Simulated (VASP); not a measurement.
# In3Se in VASP: further runs, part 2 of 2

VASP 6.6.1. Earlier steps stand in the parts before.

**5. Single point, PBE**

This run uses another cell than the first one, of 29.38 Å³/atom.

INCAR

```
ALGO = Normal
EDIFF = 1E-6
ENCUT = 520
GGA = PE
ISIF = 2
ISMEAR = -1
LASPH = T
LCHARG = F
LREAL = F
LWAVE = F
NBANDS = 30
NELM = 60
PREC = Accurate
SIGMA = 0.05
```

KPOINTS

```
k-points
0
Gamma
  6 6 6
```

POSCAR

```
In3Se
1.0
    4.8979732526      0.0000000000      0.0000000000
    0.0000000000      4.8979732526      0.0000000000
    0.0000000000      0.0000000000      4.8979732526
In Se
3 1
Direct
    0.5000000000      0.5000000000      0.0000000000
    0.5000000000      0.0000000000      0.5000000000
    0.0000000000      0.5000000000      0.5000000000
    0.0000000000      0.0000000000      0.0000000000
```

Potentials or basis: VASP PAW PBE potentials, release 64 (In_d, Se).

The run is started by

```console
cat potpaw_PBE.64/In_d/POTCAR potpaw_PBE.64/Se/POTCAR > POTCAR
mpirun -np 1 vasp_std > vasp.out
```

OUTCAR:

```text
EDIFF = 1E-6
   ENCUT = 520
   GGA = PE
   ISIF = 2
   ISMEAR = -1
   LASPH = T
   LREAL = F
   NELM = 60
   PREC = Accurate

 ion  position               nearest neighbor table
   1  0.500  0.500  0.000-   2 3.46   3 3.46   2 3.46   3 3.46   2 3.46   2 3.46   3 3.46   3 3.46

   2  0.500  0.000  0.500-   1 3.46   3 3.46   1 3.46   1 3.46   3 3.46   1 3.46   3 3.46   3 3.46

   3  0.000  0.500  0.500-   1 3.46   2 3.46   1 3.46   2 3.46   1 3.46   2 3.46   1 3.46   2 3.46

   4  0.000  0.000  0.000-

  LATTYP: Found a simple cubic cell.
 ALAT       =     4.8979732526

  Lattice vectors:

 A1 = (   4.8979732526,   0.0000000000,   0.0000000000)
 A2 = (   0.0000000000,   4.8979732526,   0.0000000000)
 A3 = (   0.0000000000,   0.0000000000,   4.8979732526)

Analysis of symmetry for initial positions (statically):
=====================================================================
 Subroutine PRICEL returns:
 Original cell was already a primitive cell.

 Routine SETGRP: Setting up the symmetry group for a
[... 162 lines left out ...]
  free energy    TOTEN  =       -11.64183091 eV

  energy without entropy =      -11.62932012  energy(sigma->0) =      -11.63557551

 E-fermi :   5.4512     XC(G=0):  -9.4722

 val. band max:        5.3731506518   @ k =   0.5000   0.0000   0.0000
 cond. band min:       5.4786213671   @ k =   0.5000   0.3333   0.1667
 fundamental gap:      0.1054707154
 Fermi energy:         5.4511890070

 k-point     1 :       0.0000    0.0000    0.0000
  band No.  band energies     occupation
      1      -9.3674      2.00000
      2      -9.3674      2.00000
      3      -9.3674      2.00000
      4      -9.3594      2.00000
      5      -9.2681      2.00000
      6      -9.2681      2.00000
[... 649 lines left out ...]
     29      12.9699      0.00000
     30      13.2805      0.00000

------------------------ aborting loop because EDIFF is reached ----------------------------------------

  FORCE on cell =-STRESS in cart. coord.  units (eV):
  Direction    XX          YY          ZZ          XY          YZ          ZX
  --------------------------------------------------------------------------------------
  -------------------------------------------------------------------------------------
  Total       -1.3933217     -1.3933217     -1.3933217      0.0000000      0.0000000     -0.0000000
  in kB      -18.9982127    -18.9982127    -18.9982127      0.0000000      0.0000000     -0.0000000
  external PRESSURE =     -18.9982127 kB  Pullay stress =       0.0000000 kB

 VOLUME and BASIS-vectors are now :
 -----------------------------------------------------------------------------
  energy-cutoff  :      520.00
  volume of cell :      117.50
      direct lattice vectors                 reciprocal lattice vectors
     4.897973253  0.000000000  0.000000000     0.204166080  0.000000000  0.000000000
     0.000000000  4.897973253  0.000000000     0.000000000  0.204166080  0.000000000
     0.000000000  0.000000000  4.897973253     0.000000000  0.000000000  0.204166080

 POSITION                                       TOTAL-FORCE (eV/Angst)
 -----------------------------------------------------------------------------------
      2.44899      2.44899      0.00000         0.000000      0.000000      0.000000
      2.44899      0.00000      2.44899         0.000000      0.000000      0.000000
      0.00000      2.44899      2.44899         0.000000      0.000000      0.000000
      0.00000      0.00000      0.00000         0.000000      0.000000      0.000000
 -----------------------------------------------------------------------------------
    total drift:                                0.000000      0.000000      0.000000

  FREE ENERGIE OF THE ION-ELECTRON SYSTEM (eV)
  ---------------------------------------------------
  free  energy   TOTEN  =       -11.6418309082 eV

  energy  without entropy=      -11.6293201160  energy(sigma->0) =      -11.63557551
```

OSZICAR:

```text
N       E                     dE             d eps       ncg     rms          rms(c)
DAV:   1     0.402538927684E+03    0.40254E+03   -0.21009E+04  1200   0.180E+03
DAV:   2     0.298681871600E+02   -0.37267E+03   -0.36387E+03  1206   0.442E+02
DAV:   3    -0.100716939695E+02   -0.39940E+02   -0.38734E+02  1478   0.159E+02
DAV:   4    -0.119490444751E+02   -0.18774E+01   -0.18723E+01  1386   0.362E+01
DAV:   5    -0.120303756410E+02   -0.81331E-01   -0.81325E-01  1712   0.676E+00    0.370E+00
DAV:   6    -0.116423459036E+02    0.38803E+00   -0.12149E+00  1760   0.739E+00    0.207E+00
DAV:   7    -0.116457195632E+02   -0.33737E-02   -0.16901E-01  1406   0.176E+00    0.910E-01
DAV:   8    -0.116424134494E+02    0.33061E-02   -0.14041E-02  1596   0.664E-01    0.230E-01
DAV:   9    -0.116417894589E+02    0.62399E-03   -0.45526E-03  1652   0.348E-01    0.103E-01
DAV:  10    -0.116418138762E+02   -0.24417E-04   -0.53274E-04  1626   0.182E-01    0.344E-02
DAV:  11    -0.116418313963E+02   -0.17520E-04   -0.80970E-05  1522   0.500E-02    0.137E-02
DAV:  12    -0.116418309082E+02    0.48817E-06   -0.82623E-06  1484   0.199E-02
   1 F= -.11641831E+02 E0= -.11635576E+02  d E =-.125108E-01
```

stdout:

```text
POSCAR found type information on POSCAR InSe
 POSCAR found :  2 types and       4 ions
 scaLAPACK will be used
 LDA part: xc-table for (Slater+PW92), standard interpolation
 POSCAR, INCAR and KPOINTS ok, starting setup
 FFT: planning ... GRIDC
 FFT: planning ... GRID_SOFT
 FFT: planning ... GRID
 WAVECAR not read
 entering main loop
```

It took 30 s on 1 thread of Intel Xeon Platinum 8488C (Sapphire Rapids), shared host; peak memory 0.22 GiB.

What came out:

* Free energy: -11.6418 eV
* Pressure: -1.9 GPa
* Band gap on the k mesh: zero (an odd number of electrons rules out a gap without spin polarisation)

Caveat: spin-orbit coupling is left out, which moves the levels of the heavy elements.

**6. Single point, PBE (atoms moved at random)**

INCAR

```
PREC = Accurate
ENCUT = 520
EDIFF = 1E-7
ISMEAR = -1
SIGMA = 0.05
LREAL = F
LASPH = T
NELM = 100
ALGO = Normal
ISIF = 2
LWAVE = F
LCHARG = F
GGA = PE
NBANDS = 30
```

KPOINTS

```
Automatic mesh
0
Gamma
  6 6 6
```

POSCAR

```
In3Se
1.0
    4.8037580000      0.0000000000      0.0000000000
    0.0000000000      4.8037580000      0.0000000000
    0.0000000000      0.0000000000      4.8037580000
In Se
3 1
Direct
    0.4874060000      0.5087620000      0.0002680000
    0.5023970000     -0.0064660000      0.4978430000
   -0.0071820000      0.4972850000      0.4988730000
   -0.0012400000      0.0005620000      0.0007860000
```

Potentials or basis: VASP PAW PBE potentials, release 64 (In_d, Se).

The run is started by

```console
cat potpaw_PBE.64/In_d/POTCAR potpaw_PBE.64/Se/POTCAR > POTCAR
mpirun -np 1 vasp_std > vasp.out
```

Run time: 2.6 min. Hardware: 1 thread of Intel Xeon Platinum 8488C (Sapphire Rapids), shared host; peak memory 0.42 GiB.

It converged, with:

| Item | Value |
| --- | --- |
| Free energy | -11.6843 eV |
| Pressure | -0.3 GPa |
| Largest force | 0.104 eV/Å |
| Band gap on the k mesh | zero (an odd number of electrons rules out a gap without spin polarisation) |

Forces on the atoms (eV/Å):
```
In   0.007 -0.070 -0.024
In  -0.027  0.100  0.014
In   0.016 -0.044  0.012
Se   0.004  0.014 -0.002
```

Levels at points of the mesh, in eV from the Fermi level:
| k point | band 19 | band 20 | band 21 | band 22 | band 23 | band 24 | band 25 | band 26 |
| --- | --- | --- | --- | --- | --- | --- | --- | --- |
| (0.00, 0.00, 0.00) | -3.33 | -3.33 | -2.30 | -2.29 | 1.05 | 1.05 | 1.06 | 4.11 |
| (0.50, 0.00, 0.00) | -2.52 | -2.52 | -1.76 | -1.12 | -0.17 | -0.16 | 1.33 | 3.61 |
| (0.00, 0.50, 0.00) | -2.52 | -2.52 | -1.76 | -1.13 | -0.17 | -0.16 | 1.34 | 3.61 |
| (0.00, 0.00, 0.50) | -2.52 | -2.52 | -1.76 | -1.13 | -0.17 | -0.16 | 1.32 | 3.61 |
| (0.50, 0.50, 0.00) | -5.70 | -2.03 | -0.92 | -0.78 | -0.77 | 1.31 | 1.59 | 1.71 |
| (0.00, 0.50, 0.50) | -5.75 | -2.03 | -0.94 | -0.78 | -0.75 | 1.31 | 1.69 | 1.71 |
| (0.50, 0.00, 0.50) | -5.75 | -2.03 | -0.93 | -0.78 | -0.76 | 1.30 | 1.66 | 1.71 |
| (0.50, 0.50, 0.50) | -4.42 | -4.22 | -4.21 | -4.14 | -3.25 | 2.92 | 2.92 | 2.93 |

Caveat: the cell differs from its parent crystal (atoms moved at random); spin-orbit coupling is left out, which moves the levels of the heavy elements.

**7. Summary**

| cell | gap on the mesh (eV) | pressure (GPa) |
| --- | --- | --- |
| a = 4.739 Å, 4 atoms, atomic positions A | none | 1.2 |
| a = 4.836 Å, 4 atoms, atomic positions A | none | -0.9 |
| a = 4.867 Å, 4 atoms, atomic positions A | none | -1.4 |
| a = 4.898 Å, 4 atoms, atomic positions A | none | -1.9 |
| a = 4.804 Å, 4 atoms, atomic positions B | none | -0.3 |

Alike in all rows: task single point; level PBE; potentials or basis VASP PAW PBE potentials, release 64 (In_d, Se); no spin polarisation; k mesh 6 × 6 × 6; cutoff (eV) 520; smearing fermi-dirac 0.05 eV.

Caveats: spin-orbit coupling is left out, which moves the levels of the heavy elements.

Total energies depend on the potentials used, so only differences within one code and one set of settings carry meaning.

The gap in the log of VASP goes by the Fermi energy; the results here count the filled bands.